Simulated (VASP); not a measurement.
# Ir (a cell with a defect) in VASP: single point with r2SCAN

Aim: the single point of Ir (a cell with a defect) with r2SCAN.

Everything below comes from runs of VASP 6.6.1. Logs are shortened: lines on timing, memory, paths and dates and some standing lists are left out, and cuts for length are marked.

## (1) The cell of the first run

The cell holds a defect, 15 atoms: a = 6.703 Å, b = 6.703 Å, c = 6.703 Å, α = 109.47°, β = 109.47°, γ = 109.47°.

## (2) Single point, r2SCAN

Input file POSCAR:

```
Ir
1.0
   -3.8700194500      3.8700194500      3.8700194500
    3.8700194500     -3.8700194500      3.8700194500
    3.8700194500      3.8700194500     -3.8700194500
Ir
15
Direct
    0.0007722300      0.0005118500      0.0000595800
    0.0010107700      0.2499220900      0.7510072400
    0.0009301000      0.4992060200      0.4989089400
    0.0009503700      0.7486498200      0.2496121000
    0.2501772000     -0.0008245900      0.7495470100
    0.2501878200      0.2499994900      0.4988698900
    0.2501874800      0.7485350200      0.0003734100
    0.4996287800     -0.0019963700      0.4989757200
    0.4995635400      0.2498214400      0.2495511100
    0.4995419900      0.4992402800      0.0004136200
    0.4995082500      0.7486058400      0.7482124600
    0.7502279100     -0.0007883700      0.2496148700
    0.7516892300      0.2499213100      0.0003903700
    0.7501870500      0.4992310800      0.7496890100
    0.7487256700      0.7484534400      0.4987484600
```

Input file INCAR.step1:

```
PREC = Accurate
ENCUT = 440
ISMEAR = 1
SIGMA = 0.1
LREAL = False
LASPH = True
NELM = 120
NBANDS = 80
GGA = PE
ALGO = Normal
EDIFF = 1E-5
LWAVE = True
LCHARG = False
GGA_COMPAT = False
```

Input file INCAR.step2:

```
PREC = Accurate
ENCUT = 440
EDIFF = 1E-6
ISMEAR = 1
SIGMA = 0.1
LREAL = False
LASPH = True
NELM = 120
ALGO = Normal
ISIF = 2
LWAVE = False
LCHARG = True
METAGGA = R2SCAN
LMIXTAU = True
LELF = True
LVHAR = True
NBANDS = 80
ISTART = 1
GGA_COMPAT = False
```

Input file KPOINTS:

```
regular mesh
0
Gamma
  3 3 3
```

Potentials or basis: VASP PAW PBE potentials, release 64 (Ir).

On the command line:

```sh
cat potpaw_PBE.64/Ir/POTCAR > POTCAR
cp INCAR.step1 INCAR
mpirun -np 1 vasp_std > vasp.out
cp INCAR.step2 INCAR
mpirun -np 1 vasp_std > vasp.out
```

OUTCAR:

```text
PREC = Accurate
   ENCUT = 440
   EDIFF = 1E-6
   ISMEAR = 1
   LREAL = False
   LASPH = True
   NELM = 120
   ISIF = 2
   METAGGA = R2SCAN
   ISTART = 1

 ion  position               nearest neighbor table
   1  0.001  0.001  0.000-   2 2.73  13 2.73   9 2.73   6 2.73   5 2.74  12 2.74  11 2.74  14 2.74
                            15 2.74   7 2.74   4 2.74
   2  0.001  0.250  0.751-   1 2.73  10 2.73   7 2.73  13 2.73   5 2.74  14 2.74   6 2.74   8 2.74
                             3 2.74  12 2.74  15 2.74
   3  0.001  0.499  0.499-   6 2.73  13 2.73  11 2.73   4 2.73   5 2.74  12 2.74   9 2.74   2 2.74
                            15 2.74   7 2.74  14 2.74
   4  0.001  0.749  0.250-   7 2.73   8 2.73  13 2.73   3 2.73  14 2.74   5 2.74  12 2.74   6 2.74
                            15 2.74  10 2.74   1 2.74
   5  0.250  0.999  0.750-  11 2.74   2 2.74   1 2.74   4 2.74   3 2.74   9 2.74   8 2.74  10 2.74
                            15 2.74   7 2.74   6 2.74  13 2.74
   6  0.250  0.250  0.499-   3 2.73  11 2.73   9 2.73   1 2.73  12 2.74  14 2.74   2 2.74   4 2.74
                             8 2.74   5 2.74  10 2.74
   7  0.250  0.749  0.000-   4 2.73   8 2.73   2 2.73  10 2.73  14 2.74  12 2.74   9 2.74   1 2.74
                             5 2.74   3 2.74  11 2.74
   8  0.500  0.998  0.499-   7 2.73  11 2.73  15 2.73   4 2.73  12 2.74   5 2.74  14 2.74   9 2.74
                             2 2.74  13 2.74   6 2.74
   9  0.500  0.250  0.250-  10 2.73  15 2.73   6 2.73   1 2.73   5 2.74  14 2.74   8 2.74  12 2.74
                             7 2.74  13 2.74   3 2.74
  10  0.500  0.499  0.000-  15 2.73   2 2.73   9 2.73   7 2.73  12 2.74   5 2.74  14 2.74   4 2.74
                            13 2.74   6 2.74  11 2.75
  11  0.500  0.749  0.748-   3 2.73   6 2.73   8 2.73  15 2.73   5 2.74  14 2.74   1 2.74  13 2.74
                            12 2.74   7 2.74  10 2.75
  12  0.750  0.999  0.250-  15 2.74  13 2.74   8 2.74   6 2.74  10 2.74   3 2.74   7 2.74   1 2.74
                             9 2.74   4 2.74   2 2.74  11 2.74
  13  0.752  0.250  0.000-   1 2.73   3 2.73   2 2.73   4 2.73  12 2.74  14 2.74   9 2.74  11 2.74
                             8 2.74  10 2.74   5 2.74
  14  0.750  0.499  0.750-   4 2.74   6 2.74   7 2.74  13 2.74  11 2.74   2 2.74   9 2.74  15 2.74
                             8 2.74   1 2.74  10 2.74   3 2.74
  15  0.749  0.748  0.499-  10 2.73   9 2.73   8 2.73  11 2.73  12 2.74  14 2.74   1 2.74   4 2.74
                             5 2.74   3 2.74   2 2.74

  LATTYP: Found a body centered cubic cell.
 ALAT       =     7.7400389000

  Lattice vectors:

 A1 = (  -3.8700194500,   3.8700194500,   3.8700194500)
 A2 = (   3.8700194500,  -3.8700194500,   3.8700194500)
 A3 = (   3.8700194500,   3.8700194500,  -3.8700194500)

Analysis of symmetry for initial positions (statically):
=====================================================================
 Subroutine PRICEL returns:
 Original cell was already a primitive cell.

 Routine SETGRP: Setting up the symmetry group for a
 body centered cubic supercell.

 Subroutine GETGRP returns: Found  1 space group operations
 (whereof  1 operations were pure point group operations)
 out of a pool of 48 trial point group operations.

The static configuration has the point symmetry C_1 .

Analysis of symmetry for dynamics (positions and initial velocities):
=====================================================================
 Subroutine PRICEL returns:
 Original cell was already a primitive cell.

 Routine SETGRP: Setting up the symmetry group for a
 body centered cubic supercell.

 Subroutine GETGRP returns: Found  1 space group operations
 (whereof  1 operations were pure point group operations)
 out of a pool of 48 trial point group operations.

The dynamic configuration has the point symmetry C_1 .

 Subroutine INISYM returns: Found  1 space group operations
 (whereof  1 operations are pure point group operations),
 and found     1 'primitive' translations

----------------------------------------------------------------------------------------

                                     Primitive cell

  volume of cell :     231.8459

  direct lattice vectors                    reciprocal lattice vectors
    -3.870019450  3.870019450  3.870019450     0.000000000  0.129198317  0.129198317
     3.870019450 -3.870019450  3.870019450     0.129198317  0.000000000  0.129198317
     3.870019450  3.870019450 -3.870019450     0.129198317  0.129198317  0.000000000
[... 66 lines left out ...]
            Coordinates               Weight
  0.000000  0.000000  0.000000      1.000000
  0.333333  0.000000  0.000000      2.000000
  0.000000  0.333333  0.000000      2.000000
  0.000000  0.000000  0.333333      2.000000
  0.333333  0.000000 -0.333333      2.000000
  0.333333 -0.333333  0.000000      2.000000
  0.000000  0.333333 -0.333333      2.000000
  0.333333  0.333333  0.000000      2.000000
  0.000000  0.333333  0.333333      2.000000
  0.333333  0.000000  0.333333      2.000000
 -0.333333 -0.333333 -0.333333      2.000000
 -0.333333  0.333333  0.333333      2.000000
  0.333333 -0.333333  0.333333      2.000000
  0.333333  0.333333 -0.333333      2.000000
   k-points           NKPTS =     14   k-points in BZ     NKDIM =     14   number of bands    NBANDS=     80
   number of dos      NEDOS =    301   number of ions     NIONS =     15
   total plane-waves  NPLWV = 110592
   dimension x,y,z NGX =    48 NGY =   48 NGZ =   48
   dimension x,y,z NGXF=    96 NGYF=   96 NGZF=   96
   ions per type =              15
   NGX,Y,Z   is equivalent  to a cutoff of  11.90, 11.90, 11.90 a.u.
   NGXF,Y,Z  is equivalent  to a cutoff of  23.81, 23.81, 23.81 a.u.
 SYSTEM =  unknown system
   PREC   = accura    normal or accurate (medium, high low for compatibility)
   ISTART =      1    job   : 0-new  1-cont  2-samecut
   ICHARG =      0    charge: 1-file 2-atom 10-const
   ISPIN  =      1    spin polarized calculation?
   LNONCOLLINEAR =      F non collinear calculations
   LSORBIT =      F    spin-orbit coupling
   LASPH  =      T    aspherical Exc in radial PAW
   ENCUT  =  440.0 eV  32.34 Ry    5.69 a.u.  11.46 11.46 11.46*2*pi/ulx,y,z
   NELM   =    120;   NELMIN=  2; NELMDL=  0     # of ELM steps
   EDIFF  = 0.1E-05   stopping-criterion for ELM
   LREAL  =      F    real-space projection
   EDIFFG = 0.1E-04   stopping-criterion for IOM
   NSW    =      0    number of steps for IOM
   IBRION =     -1    ionic relax: 0-MD 1-quasi-New 2-CG
   NFREE  =      0    steps in history (QN), initial steepest desc. (CG)
   ISIF   =      2    stress and relaxation
   ISYM   =      2    0-nonsym 1-usesym 2-fastsym
   POTIM  = 0.5000    time-step for ionic-motion
   TEBEG  =    0.0;   TEEND  =   0.0 temperature during run
   PSTRESS=    0.0 pullay stress
   NELECT =     135.0000    total number of electrons
   NUPDOWN=      -1.0000    fix difference up-down
   EMIN   =  10.00;   EMAX   =-10.00  energy-range for DOS
   EFERMI =   0.00;   METHOD = LEGACY
   ISMEAR =     1;   SIGMA  =   0.10  broadening in eV -4-tet -1-fermi 0-gaus
   EFERMI_NEDOS =   21; number of points for ismear=-14 and -15
   IALGO  =     38    algorithm
   IMIX   =      4    mixing-type and parameters
     AMIX     =   0.40;   BMIX     =  1.00
     AMIX_MAG =   1.60;   BMIX_MAG =  1.00
  volume/ion in A,a.u.               =      15.46       104.30
  Fermi-wavevector in a.u.,A,eV,Ry     =   1.367056  2.583361 25.427137  1.868842
  Thomas-Fermi vector in A             =   2.493142
   LORBIT       =      0    0 simple, 1 ext, 2 COOP (PROOUT), +10 PAW based schemes
   METAGGA = R2SCAN    functional components
   LHFCALC =     F    Hartree Fock is set to
   AEXX    =    0.0000 exact exchange contribution
   IVDW    =     0    specifies the selected vdW correction
   LEPSILON=     F    determine dielectric tensor
   LRPA    =     F    only Hartree local field effects (RPA)
 non-spin polarized calculation
 Methfessel and Paxton  Order N= 1 SIGMA  =   0.10
  energy-cutoff  :      440.00
  volume of cell :      231.85
 maximum number of plane-waves:      4897
 NGX is ok and might be reduce to    48
   NGX = 23   NGY = 23   NGZ = 23

 number of electron     135.0000008 magnetization

 Free energy of the ion-electron system (eV)
  ---------------------------------------------------
  ext. energy  EPLUGINS =         0.00000000
  ---------------------------------------------------
  free energy    TOTEN  =      -783.80504355 eV

  energy without entropy =     -783.78036136  energy(sigma->0) =     -783.79681616

 E-fermi :   8.6965     XC(G=0): -14.6152

 val. band max:        8.6859397407   @ k =  -0.3333   0.3333   0.3333
 cond. band min:       8.6998514526   @ k =   0.0000   0.3333   0.0000
 fundamental gap:      0.0139117118
 Fermi energy:         8.6964798514

 k-point     1 :       0.0000    0.0000    0.0000
  band No.  band energies     occupation
      1      -2.0549      2.00000
      2       1.0303      2.00000
      3       1.3003      2.00000
      4       1.3010      2.00000
      5       1.6595      2.00000
      6       1.6601      2.00000
[... 1137 lines left out ...]
     78       9.4904     -0.00000
     79       9.7628     -0.00000
 [bands above 79 left out]

------------------------ aborting loop because EDIFF is reached ----------------------------------------

  FORCE on cell =-STRESS in cart. coord.  units (eV):
  Direction    XX          YY          ZZ          XY          YZ          ZX
  --------------------------------------------------------------------------------------
  -------------------------------------------------------------------------------------
  Total      -17.6905096    -17.7181633    -17.7123639     -0.0062788      0.0013388      0.0106047
  in kB     -122.2507386   -122.4418403   -122.4017636     -0.0433897      0.0092516      0.0732840
  external PRESSURE =    -122.3647808 kB  Pullay stress =       0.0000000 kB

 VOLUME and BASIS-vectors are now :
 -----------------------------------------------------------------------------
  energy-cutoff  :      440.00
  volume of cell :      231.85
      direct lattice vectors                 reciprocal lattice vectors
    -3.870019450  3.870019450  3.870019450     0.000000000  0.129198317  0.129198317
     3.870019450 -3.870019450  3.870019450     0.129198317  0.000000000  0.129198317
     3.870019450  3.870019450 -3.870019450     0.129198317  0.129198317  0.000000000

 POSITION                                       TOTAL-FORCE (eV/Angst)
 -----------------------------------------------------------------------------------
     -0.00078      0.00124      0.00474        -0.040581      0.012169     -0.048618
      3.86970      1.94312     -1.93530        -0.043367     -0.053053     -0.002351
      3.85912      0.00245      0.00475         0.051335     -0.001594     -0.046794
      3.85962     -1.92761      1.93496         0.044390     -0.045615     -0.004462
      5.79940      0.00212      1.93426         0.001678      0.001294      0.002734
      1.92991      1.93137      0.00510        -0.004149      0.054654     -0.048533
      1.93006     -1.92717      3.86363        -0.005264     -0.051129      0.051826
      3.85977      0.00233      3.86482         0.046792     -0.000629      0.041015
     -0.00074      1.93227      1.93437        -0.039706      0.046037     -0.001200
      0.00043      0.00277      3.86371        -0.052923     -0.006504      0.051237
      3.85961      1.93158      1.93463         0.043059      0.051858     -0.003678
      1.92959      0.00244      5.80435        -0.000342     -0.002160      0.002507
     -1.94034      1.94336      3.87474        -0.000213     -0.057238     -0.045864
      1.93011      3.87252      1.93396        -0.005425     -0.004216      0.005265
      1.92911      1.93122      3.86395         0.004716      0.056124      0.046916
 -----------------------------------------------------------------------------------
    total drift:                               -0.000333      0.000108     -0.000042

  FREE ENERGIE OF THE ION-ELECTRON SYSTEM (eV)
  ---------------------------------------------------
  free  energy   TOTEN  =      -783.8050435523 eV

  energy  without entropy=     -783.7803613634  energy(sigma->0) =     -783.79681616
```

Run time: 42 min. Hardware: 1 thread of AMD EPYC 9755, shared host; peak memory 0.38 GiB.

Results:

- Free energy: -783.8050 eV
- Pressure: -12.2 GPa
- Largest force: 0.074 eV/Å
- Band gap on the k mesh: zero (an odd number of electrons rules out a gap without spin polarisation)

Forces in eV/Å, atoms in the order of the input:
```
Ir  -0.041  0.012 -0.049
Ir  -0.043 -0.053 -0.002
Ir   0.051 -0.002 -0.047
Ir   0.044 -0.046 -0.004
Ir   0.002  0.001  0.003
Ir  -0.004  0.055 -0.049
Ir  -0.005 -0.051  0.052
Ir   0.047 -0.001  0.041
Ir  -0.040  0.046 -0.001
Ir  -0.053 -0.007  0.051
Ir   0.043  0.052 -0.004
Ir   0.000 -0.002  0.003
Ir   0.000 -0.057 -0.046
Ir  -0.005 -0.004  0.005
Ir   0.005  0.056  0.047
```

Levels at points of the mesh, in eV from the Fermi level:
| k point | band 65 | band 66 | band 67 | band 68 | band 69 | band 70 |
| --- | --- | --- | --- | --- | --- | --- |
| (0.00, 0.00, 0.00) | -0.97 | -0.97 | -0.97 | 0.46 | 0.46 | 0.73 |

Caveat: the k points lie up to 0.38 Å⁻¹ apart, too coarse for converged energies and pressures of a metal; the PAW data sets were made with another functional, which shifts forces and pressure a little; spin-orbit coupling is left out, which moves the levels of the heavy elements.
